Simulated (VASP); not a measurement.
# Be (P6_3/mmc) in VASP: further runs, part 2 of 2

VASP 6.6.1.

### Step 5. Single point, BLYP

This run uses another cell than the first one, of 7.93 Å³/atom.

Input file INCAR:

```
SYSTEM = Be
AGGAC = 1.0
AGGAX = 1.0
ALDAC = 0.0
ALDAX = 1.0
ALGO = Normal
EDIFF = 1E-6
ENCUT = 520
GGA = B5
ISIF = 2
ISMEAR = -1
LASPH = .TRUE.
LCHARG = .FALSE.
LREAL = .FALSE.
LWAVE = .FALSE.
NBANDS = 9
NELM = 100
PREC = Accurate
SIGMA = 0.1
```

Input file KPOINTS:

```
k-points
0
G
  16 16 9
  0 0 0
```

Input file POSCAR:

```
Be
1.0
    2.2720860237      0.0000000000      0.0000000000
   -1.1360430119      1.9676842161      0.0000000000
    0.0000000000      0.0000000000      3.5476339309
Be
2
Direct
    0.3333333333      0.6666666667      0.2500000000
    0.6666666667      0.3333333333      0.7500000000
```

Potentials or basis: VASP PAW PBE potentials, release 64 (Be).

Started as:

```bash
$ cat potpaw_PBE.64/Be/POTCAR > POTCAR
$ mpirun -np 1 vasp_std > vasp.out
```

OUTCAR:

```text
SYSTEM = Be
   EDIFF = 1E-6
   ENCUT = 520
   GGA = B5
   ISIF = 2
   ISMEAR = -1
   LASPH = .TRUE.
   LREAL = .FALSE.
   NELM = 100
   PREC = Accurate

 ion  position               nearest neighbor table
   1  0.333  0.667  0.250-   2 2.21   2 2.21   2 2.21   2 2.21   2 2.21   2 2.21
   2  0.667  0.333  0.750-   1 2.21   1 2.21   1 2.21   1 2.21   1 2.21   1 2.21

  LATTYP: Found a hexagonal cell.
 ALAT       =     2.2720860237
 C/A-ratio  =     1.5613994778

  Lattice vectors:

 A1 = (   2.2720860237,   0.0000000000,   0.0000000000)
 A2 = (  -1.1360430119,   1.9676842161,   0.0000000000)
 A3 = (   0.0000000000,   0.0000000000,   3.5476339309)

Analysis of symmetry for initial positions (statically):
=====================================================================
 Subroutine PRICEL returns:
 Original cell was already a primitive cell.

 Routine SETGRP: Setting up the symmetry group for a
 hexagonal supercell.

 Subroutine GETGRP returns: Found 24 space group operations
 (whereof 12 operations were pure point group operations)
 out of a pool of 24 trial point group operations.

The static configuration has the point symmetry D_3d.
 The point group associated with its full space group is D_6h.

Analysis of symmetry for dynamics (positions and initial velocities):
=====================================================================
 Subroutine PRICEL returns:
 Original cell was already a primitive cell.

 Routine SETGRP: Setting up the symmetry group for a
 hexagonal supercell.

 Subroutine GETGRP returns: Found 24 space group operations
 (whereof 12 operations were pure point group operations)
 out of a pool of 24 trial point group operations.

The dynamic configuration has the point symmetry D_3d.
 The point group associated with its full space group is D_6h.

 Subroutine INISYM returns: Found 24 space group operations
 (whereof 12 operations are pure point group operations),
 and found     1 'primitive' translations

----------------------------------------------------------------------------------------
[... 114 lines left out ...]
  volume/ion in A,a.u.               =       7.93        53.52
  Fermi-wavevector in a.u.,A,eV,Ry     =   1.034321  1.954583 14.555772  1.069819
  Thomas-Fermi vector in A             =   2.168610
   LORBIT       =      0    0 simple, 1 ext, 2 COOP (PROOUT), +10 PAW based schemes
   GGA     = B5    functional components
   LHFCALC =     F    Hartree Fock is set to
   AEXX    =    0.0000 exact exchange contribution
   IVDW    =     0    specifies the selected vdW correction
   LEPSILON=     F    determine dielectric tensor
   LRPA    =     F    only Hartree local field effects (RPA)
 non-spin polarized calculation
  energy-cutoff  :      520.00
  volume of cell :       15.86
 maximum number of plane-waves:       440
 NGX is ok and might be reduce to    18

 number of electron       4.0000000 magnetization

 Free energy of the ion-electron system (eV)
  ---------------------------------------------------
  ext. energy  EPLUGINS =         0.00000000
  ---------------------------------------------------
  free energy    TOTEN  =        -6.22531382 eV

  energy without entropy =       -6.22230097  energy(sigma->0) =       -6.22380740

 E-fermi :   7.3798     XC(G=0): -10.0540

 val. band max:        7.3605278993   @ k =   0.3125   0.1250   0.0000
 cond. band min:       7.4075044626   @ k =   0.2500   0.2500   0.1111
 fundamental gap:      0.0469765633
 Fermi energy:         7.3798202432

 k-point     1 :       0.0000    0.0000    0.0000
  band No.  band energies     occupation
      1      -3.8146      2.00000
      2       3.0971      2.00000
      3       8.7378      0.00000
      4      22.9553      0.00000
      5      22.9553      0.00000
      6      25.8996      0.00000
      7      25.8996      0.00000
      8      28.1048      0.00000
      9      34.6244      0.00000
[... 265 lines left out ...]
 k-point    24 :       0.2500    0.1875    0.0000
  band No.  band energies     occupation
      1       0.3138      2.00000
      2       8.3764      0.00009
      3       8.4223      0.00006
      4      11.2469      0.00000
      5      15.1017      0.00000
      6      19.1855      0.00000
      7      22.0326      0.00000
      8      23.1061      0.00000
      9      24.6832      0.00000

 [... further k-points ...]
[... 5 lines left out ...]
  --------------------------------------------------------------------------------------
  -------------------------------------------------------------------------------------
  Total        0.0112936      0.0112936     -0.0007453     -0.0000000     -0.0000000     -0.0000000
  in kB        1.1408380      1.1408380     -0.0752849     -0.0000000     -0.0000000     -0.0000000
  external PRESSURE =       0.7354637 kB  Pullay stress =       0.0000000 kB

 VOLUME and BASIS-vectors are now :
 -----------------------------------------------------------------------------
  energy-cutoff  :      520.00
  volume of cell :       15.86
      direct lattice vectors                 reciprocal lattice vectors
     2.272086024  0.000000000  0.000000000     0.440124181  0.254105814  0.000000000
    -1.136043012  1.967684216  0.000000000     0.000000000  0.508211629  0.000000000
     0.000000000  0.000000000  3.547633931     0.000000000  0.000000000  0.281878012

 POSITION                                       TOTAL-FORCE (eV/Angst)
 -----------------------------------------------------------------------------------
     -0.00000      1.31179      0.88691         0.000000      0.000000      0.000000
      1.13604      0.65589      2.66073        -0.000000     -0.000000      0.000000
 -----------------------------------------------------------------------------------
    total drift:                                0.000000     -0.000000      0.000000

  FREE ENERGIE OF THE ION-ELECTRON SYSTEM (eV)
  ---------------------------------------------------
  free  energy   TOTEN  =        -6.2253138193 eV

  energy  without entropy=       -6.2223009736  energy(sigma->0) =       -6.22380740
```

OSZICAR:

```text
N       E                     dE             d eps       ncg     rms          rms(c)
DAV:   1    -0.129023435683E+01   -0.12902E+01   -0.18109E+03  2716   0.366E+02
DAV:   2    -0.624003096122E+01   -0.49498E+01   -0.48224E+01  4074   0.546E+01
DAV:   3    -0.630398979839E+01   -0.63959E-01   -0.63528E-01  3016   0.404E+00
DAV:   4    -0.630410217116E+01   -0.11237E-03   -0.11237E-03  3396   0.172E-01
DAV:   5    -0.630410223662E+01   -0.65456E-07   -0.65426E-07  2995   0.393E-03    0.121E+00
DAV:   6    -0.624611551385E+01    0.57987E-01   -0.71586E-03  3425   0.660E-01    0.752E-01
DAV:   7    -0.622544744663E+01    0.20668E-01   -0.11946E-02  3424   0.877E-01    0.607E-02
DAV:   8    -0.622534324616E+01    0.10420E-03   -0.71134E-05  3068   0.774E-02    0.264E-02
DAV:   9    -0.622531641603E+01    0.26830E-04   -0.14236E-05  2911   0.407E-02    0.240E-03
DAV:  10    -0.622531398609E+01    0.24299E-05   -0.43925E-07  2730   0.706E-03    0.223E-04
DAV:  11    -0.622531381926E+01    0.16683E-06   -0.82289E-09  1500   0.826E-04
   1 F= -.62253138E+01 E0= -.62238074E+01  d E =-.301285E-02
```

Run time: 20 s. Hardware: 1 thread of Intel Xeon 8481C, shared host; peak memory 0.13 GiB.

Results:

```yaml
Free_energy: -6.2253 eV
Pressure: 0.1 GPa
Band_gap_on_the_k_mesh: zero (bands 2 and 3 overlap by 1.63 eV)
```

Stress tensor (GPa, compression positive):
```
 0.11  0.00  0.00
 0.00  0.11  0.00
 0.00  0.00 -0.01
```

Caveat: the PAW data sets were made with another functional, which shifts forces and pressure a little.

### Step 6. Single point, BLYP, non-collinear spin, zero start, spin-orbit coupling

This run uses another cell than the first one, of 7.93 Å³/atom.

Input file INCAR:

```
AGGAC = 1.0
AGGAX = 1.0
ALDAC = 0.0
ALDAX = 1.0
ALGO = Normal
EDIFF = 1E-6
ENCUT = 520
GGA = B5
GGA_COMPAT = F
ISIF = 2
ISMEAR = -1
LASPH = T
LCHARG = F
LORBIT = 11
LORBMOM = T
LREAL = F
LSORBIT = T
LWAVE = F
MAGMOM = 0 0 0 0 0 0
NBANDS = 16
NELM = 150
PREC = Accurate
SIGMA = 0.1
```

Input file KPOINTS:

```
k-points
0
Gamma
  16 16 9
```

POSCAR is that of step 5.

Potentials or basis: VASP PAW PBE potentials, release 64 (Be).

Started as:

```bash
$ cat potpaw_PBE.64/Be/POTCAR > POTCAR
$ mpirun -np 1 vasp_ncl > vasp.out
```

Wall time 60 s (1 thread of Intel Xeon 8481C, shared host); peak memory 0.19 GiB.

The run converged. Its results:

```yaml
Free_energy: -6.2253 eV
Pressure: 0.1 GPa
Net_moment: 0.00 μB per cell
Valence_electrons_inside_the_program's_atomic_spheres: Be 1.17
```

Stress tensor (GPa, compression positive):
```
 0.11  0.00  0.00
 0.00  0.11  0.00
 0.00  0.00 -0.01
```

Moments on the atoms (μB; x, y, z):
```
Be  0.00 0.00 0.00
Be  0.00 0.00 0.00
```

Caveat: the PAW data sets were made with another functional, which shifts forces and pressure a little.

### Step 7. Overview

| task | spin | cell | k mesh | cutoff (eV) | gap on the mesh (eV) | pressure (GPa) |
| --- | --- | --- | --- | --- | --- | --- |
| single point | off | a = 2.177, b = 2.177, c = 3.400 Å, angles 90.0, 90.0, 120.0°, 2 atoms | 26 × 26 × 15 | 520 | none | 19.2 |
| single point | off | a = 2.210, b = 2.210, c = 3.450 Å, angles 90.0, 90.0, 120.0°, 2 atoms | 26 × 26 × 15 | 520 | none | 11.7 |
| relaxation of cell and atoms | off | relaxed from a = 2.287, b = 2.287, c = 3.583 Å, angles 90.0, 90.0, 120.0°, 2 atoms | 16 × 16 × 9 | 600 | none | 0.0 |
| single point | off | a = 2.272, b = 2.272, c = 3.548 Å, angles 90.0, 90.0, 120.0°, 2 atoms | 16 × 16 × 9 | 520 | none | 0.1 |
| single point | non-collinear, zero start, SOC | a = 2.272, b = 2.272, c = 3.548 Å, angles 90.0, 90.0, 120.0°, 2 atoms | 16 × 16 × 9 | 520 | - | 0.1 |

Alike in all rows: level BLYP; potentials or basis VASP PAW PBE potentials, release 64 (Be); smearing fermi-dirac 0.1 eV.

Caveats: the PAW data sets were made with another functional, which shifts forces and pressure a little; the cell stands under pressure (at least some runs).

Absolute energies hang on the potentials; compare differences alone.

The gap in the log of VASP goes by the Fermi energy; the results here count the filled bands.